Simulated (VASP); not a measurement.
# SrB (Cmcm) in VASP: notebook, part 2 of 2

VASP 6.6.1. The steps go on from the part before.

### Step 3. Single point, PBE

INCAR

```
ALGO = Normal ; EDIFF = 1E-6
ENCUT = 500 ; GGA = PE
GGA_COMPAT = False ; ISIF = 2
ISMEAR = 1 ; LASPH = True
LCHARG = False ; LREAL = False
LWAVE = False ; NBANDS = 21
NELM = 120 ; PREC = Accurate
SIGMA = 0.0103
```

KPOINTS

```
k-points
0
Gamma
  6 6 7
```

POSCAR

```
SrB
1.0
    4.4704880000      0.0000000000      0.0000000000
    2.2352440000     -5.2433370000      0.0000000000
    0.0000000000      0.0000000000     -3.7392900000
Sr B
2 2
Direct
    0.3600000000      0.2800000000      0.7500000000
    0.6400000000      0.7200000000      0.2500000000
    0.0660000000      0.8680000000      0.7500000000
    0.9340000000      0.1320000000      0.2500000000
```

Potentials or basis: VASP PAW PBE potentials, release 64 (Sr_sv, B).

Started as:

```bash
cat potpaw_PBE.64/Sr_sv/POTCAR potpaw_PBE.64/B/POTCAR > POTCAR
mpirun -np 1 vasp_std > vasp.out
```

OUTCAR:

```text
EDIFF = 1E-6
   ENCUT = 500
   GGA = PE
   ISIF = 2
   ISMEAR = 1
   LASPH = True
   LREAL = False
   NELM = 120
   PREC = Accurate

 ion  position               nearest neighbor table
   1  0.360  0.280  0.750-   4 3.02   4 3.02   4 3.02   4 3.02   3 3.08   3 3.11   3 3.11   2 3.48
                             2 3.48   2 3.72   2 3.72   2 3.72   2 3.72
   2  0.640  0.720  0.250-   3 3.02   3 3.02   3 3.02   3 3.02   4 3.08   4 3.11   4 3.11   1 3.48
                             1 3.48   1 3.72   1 3.72   1 3.72   1 3.72
   3  0.066  0.868  0.750-   2 3.02   2 3.02   2 3.02   2 3.02   1 3.08   1 3.11   1 3.11
   4  0.934  0.132  0.250-   1 3.02   1 3.02   1 3.02   1 3.02   2 3.08   2 3.11   2 3.11

  LATTYP: Found a base centered orthorhombic cell.
 ALAT       =     4.4704880000
 B/A-ratio  =     2.3457559891
 C/A-ratio  =     0.8364388854

  Lattice vectors:

 A1 = (   2.2352440000,   5.2433370000,   0.0000000000)
 A2 = (   2.2352440000,  -5.2433370000,   0.0000000000)
 A3 = (   0.0000000000,   0.0000000000,  -3.7392900000)

Analysis of symmetry for initial positions (statically):
=====================================================================
 Subroutine PRICEL returns:
 Original cell was already a primitive cell.

 Routine SETGRP: Setting up the symmetry group for a
 base centered orthorhombic supercell.

 Subroutine GETGRP returns: Found  8 space group operations
 (whereof  4 operations were pure point group operations)
 out of a pool of  8 trial point group operations.

The static configuration has the point symmetry C_2h.
 The point group associated with its full space group is D_2h.

Analysis of symmetry for dynamics (positions and initial velocities):
=====================================================================
 Subroutine PRICEL returns:
 Original cell was already a primitive cell.

 Routine SETGRP: Setting up the symmetry group for a
 base centered orthorhombic supercell.

 Subroutine GETGRP returns: Found  8 space group operations
 (whereof  4 operations were pure point group operations)
 out of a pool of  8 trial point group operations.

The dynamic configuration has the point symmetry C_2h.
 The point group associated with its full space group is D_2h.

 Subroutine INISYM returns: Found  8 space group operations
 (whereof  4 operations are pure point group operations),
 and found     1 'primitive' translations

----------------------------------------------------------------------------------------

                                     Primitive cell

  volume of cell :      87.6500

  direct lattice vectors                    reciprocal lattice vectors
     4.470488000  0.000000000  0.000000000     0.223689226  0.095359120  0.000000000
     2.235244000 -5.243337000  0.000000000     0.000000000 -0.190718239  0.000000000
     0.000000000  0.000000000 -3.739290000     0.000000000  0.000000000 -0.267430448

  length of vectors
     4.470488000  5.699903388  3.739290000     0.243167085  0.190718239  0.267430448

  position of ions in fractional coordinates (direct lattice)
     0.360000000  0.280000000  0.750000000
     0.640000000  0.720000000  0.250000000
     0.066000000  0.868000000  0.750000000
     0.934000000  0.132000000  0.250000000
[... 31 lines left out ...]

 Found     52 irreducible k-points:

 Following reciprocal coordinates:
            Coordinates               Weight
  0.000000  0.000000  0.000000      1.000000
  0.166667  0.000000  0.000000      4.000000
  0.333333 -0.000000  0.000000      4.000000
  0.500000  0.000000  0.000000      2.000000
  0.000000  0.166667  0.000000      2.000000
  0.333333  0.166667  0.000000      2.000000
[... 16 lines left out ...]
  0.000000  0.333333  0.142857      4.000000
 -0.333333  0.333333  0.142857      4.000000
 [... further k-points ...]
   k-points           NKPTS =     52   k-points in BZ     NKDIM =     52   number of bands    NBANDS=     21
   number of dos      NEDOS =    301   number of ions     NIONS =      4
   total plane-waves  NPLWV =  42336
   dimension x,y,z NGX =    36 NGY =   42 NGZ =   28
   dimension x,y,z NGXF=    72 NGYF=   84 NGZF=   56
   ions per type =               2   2
   NGX,Y,Z   is equivalent  to a cutoff of  13.39, 12.25, 12.45 a.u.
   NGXF,Y,Z  is equivalent  to a cutoff of  26.77, 24.50, 24.90 a.u.
 SYSTEM =  unknown system
   PREC   = accura    normal or accurate (medium, high low for compatibility)
   ISTART =      0    job   : 0-new  1-cont  2-samecut
   ICHARG =      2    charge: 1-file 2-atom 10-const
   ISPIN  =      1    spin polarized calculation?
   LNONCOLLINEAR =      F non collinear calculations
   LSORBIT =      F    spin-orbit coupling
   LASPH  =      T    aspherical Exc in radial PAW
   ENCUT  =  500.0 eV  36.75 Ry    6.06 a.u.   8.15 10.39  6.82*2*pi/ulx,y,z
   NELM   =    120;   NELMIN=  2; NELMDL= -5     # of ELM steps
   EDIFF  = 0.1E-05   stopping-criterion for ELM
   LREAL  =      F    real-space projection
   EDIFFG = 0.1E-04   stopping-criterion for IOM
   NSW    =      0    number of steps for IOM
   IBRION =     -1    ionic relax: 0-MD 1-quasi-New 2-CG
   NFREE  =      0    steps in history (QN), initial steepest desc. (CG)
   ISIF   =      2    stress and relaxation
   ISYM   =      2    0-nonsym 1-usesym 2-fastsym
   POTIM  = 0.5000    time-step for ionic-motion
   TEBEG  =    0.0;   TEEND  =   0.0 temperature during run
   PSTRESS=    0.0 pullay stress
   NELECT =      26.0000    total number of electrons
   NUPDOWN=      -1.0000    fix difference up-down
   EMIN   =  10.00;   EMAX   =-10.00  energy-range for DOS
   EFERMI =   0.00;   METHOD = LEGACY
   ISMEAR =     1;   SIGMA  =   0.01  broadening in eV -4-tet -1-fermi 0-gaus
   EFERMI_NEDOS =   21; number of points for ismear=-14 and -15
   IALGO  =     38    algorithm
   IMIX   =      4    mixing-type and parameters
     AMIX     =   0.40;   BMIX     =  1.00
     AMIX_MAG =   1.60;   BMIX_MAG =  1.00
  volume/ion in A,a.u.               =      21.91       147.87
  Fermi-wavevector in a.u.,A,eV,Ry     =   1.091814  2.063229 16.218931  1.192058
  Thomas-Fermi vector in A             =   2.228067
   LORBIT       =      0    0 simple, 1 ext, 2 COOP (PROOUT), +10 PAW based schemes
   GGA     = PE    functional components
   LHFCALC =     F    Hartree Fock is set to
   AEXX    =    0.0000 exact exchange contribution
   IVDW    =     0    specifies the selected vdW correction
   LEPSILON=     F    determine dielectric tensor
   LRPA    =     F    only Hartree local field effects (RPA)
 non-spin polarized calculation
 Methfessel and Paxton  Order N= 1 SIGMA  =   0.01
  energy-cutoff  :      500.00
  volume of cell :       87.65
 maximum number of plane-waves:      2249
 NGX is ok and might be reduce to    36

 number of electron      25.9999999 magnetization

 Free energy of the ion-electron system (eV)
  ---------------------------------------------------
  ext. energy  EPLUGINS =         0.00000000
  ---------------------------------------------------
  free energy    TOTEN  =       -13.87232823 eV

  energy without entropy =      -13.87225423  energy(sigma->0) =      -13.87230357

 E-fermi :   2.8836     XC(G=0):  -9.3517

 val. band max:        2.8831911273   @ k =  -0.1667   0.1667   0.1429
 cond. band min:       2.8877254025   @ k =   0.3333  -0.0000   0.4286
 fundamental gap:      0.0045342752
 Fermi energy:         2.8836479392

 k-point     1 :       0.0000    0.0000    0.0000
  band No.  band energies     occupation
      1     -32.1746      2.00000
      2     -32.0513      2.00000
      3     -14.6290      2.00000
      4     -14.2110      2.00000
      5     -14.1560      2.00000
      6     -14.0172      2.00000
[... 565 lines left out ...]
     20       8.1817      0.00000
     21       8.6048      0.00000

 [... further k-points ...]

------------------------ aborting loop because EDIFF is reached ----------------------------------------

  FORCE on cell =-STRESS in cart. coord.  units (eV):
  Direction    XX          YY          ZZ          XY          YZ          ZX
  --------------------------------------------------------------------------------------
  -------------------------------------------------------------------------------------
  Total       -1.8400844     -1.1465248     -1.4759938      0.0000000      0.0000000      0.0000000
  in kB      -33.6353906    -20.9576301    -26.9800819      0.0000000      0.0000000      0.0000000
  external PRESSURE =     -27.1910342 kB  Pullay stress =       0.0000000 kB

 VOLUME and BASIS-vectors are now :
 -----------------------------------------------------------------------------
  energy-cutoff  :      500.00
  volume of cell :       87.65
      direct lattice vectors                 reciprocal lattice vectors
     4.470488000  0.000000000  0.000000000     0.223689226  0.095359120  0.000000000
     2.235244000 -5.243337000  0.000000000     0.000000000 -0.190718239  0.000000000
     0.000000000  0.000000000 -3.739290000     0.000000000  0.000000000 -0.267430448

 POSITION                                       TOTAL-FORCE (eV/Angst)
 -----------------------------------------------------------------------------------
      2.23524     -1.46813     -2.80447        -0.000000      0.022467     -0.000000
      4.47049     -3.77520     -0.93482         0.000000     -0.022467      0.000000
      2.23524     -4.55122     -2.80447         0.000000     -2.083454     -0.000000
      4.47049     -0.69212     -0.93482         0.000000      2.083454     -0.000000
 -----------------------------------------------------------------------------------
    total drift:                                0.000000      0.000000      0.000000

  FREE ENERGIE OF THE ION-ELECTRON SYSTEM (eV)
  ---------------------------------------------------
  free  energy   TOTEN  =       -13.8723282340 eV

  energy  without entropy=      -13.8722542280  energy(sigma->0) =      -13.87230357
```

OSZICAR:

```text
N       E                     dE             d eps       ncg     rms          rms(c)
DAV:   1     0.112985957435E+03    0.11299E+03   -0.12147E+04  2184   0.108E+03
DAV:   2    -0.566617976536E+01   -0.11865E+03   -0.11541E+03  2661   0.234E+02
DAV:   3    -0.146586472199E+02   -0.89925E+01   -0.88860E+01  3774   0.481E+01
DAV:   4    -0.148787525756E+02   -0.22011E+00   -0.21973E+00  2920   0.685E+00
DAV:   5    -0.148832875587E+02   -0.45350E-02   -0.45344E-02  3301   0.833E-01    0.224E+01
DAV:   6    -0.138890149743E+02    0.99427E+00   -0.26461E+00  2744   0.513E+00    0.168E+01
DAV:   7    -0.138779065679E+02    0.11108E-01   -0.61072E-01  3510   0.317E+00    0.528E+00
DAV:   8    -0.138726521117E+02    0.52545E-02   -0.12301E-01  2803   0.128E+00    0.551E-01
DAV:   9    -0.138720425838E+02    0.60953E-03   -0.10047E-02  2815   0.380E-01    0.219E-01
DAV:  10    -0.138722978578E+02   -0.25527E-03   -0.99170E-04  2924   0.153E-01    0.667E-02
DAV:  11    -0.138723273980E+02   -0.29540E-04   -0.11784E-04  3542   0.517E-02    0.328E-02
DAV:  12    -0.138723259439E+02    0.14540E-05   -0.11864E-05  2486   0.137E-02    0.108E-02
DAV:  13    -0.138723286098E+02   -0.26659E-05   -0.39809E-06  2271   0.104E-02    0.570E-03
DAV:  14    -0.138723282340E+02    0.37581E-06   -0.76695E-07  1885   0.416E-03
   1 F= -.13872328E+02 E0= -.13872304E+02  d E =-.740060E-04
```

stdout:

```text
POSCAR found type information on POSCAR SrB
 POSCAR found :  2 types and       4 ions
 scaLAPACK will be used
 LDA part: xc-table for (Slater+PW92), standard interpolation
 POSCAR, INCAR and KPOINTS ok, starting setup
 FFT: planning ... GRIDC
 FFT: planning ... GRID_SOFT
 FFT: planning ... GRID
 WAVECAR not read
 entering main loop
```

It took 1.9 min on 1 thread of Intel Xeon 8481C, shared host; peak memory 0.24 GiB.

What came out:

* Free energy: -13.8723 eV
* Pressure: -2.7 GPa
* Largest force: 2.083 eV/Å
* Band gap on the k mesh: zero (bands 13 and 14 overlap by 0.59 eV)

Forces in eV/Å, atoms in the order of the input:
```
Sr   0.000  0.022  0.000
Sr   0.000 -0.022  0.000
B    0.000 -2.083  0.000
B    0.000  2.083  0.000
```

Caveat: forces of over 1 eV/Å act on the atoms, so gaps and moduli don't describe the material at rest.

The gap in the log of VASP goes by the Fermi energy; the results here count the filled bands.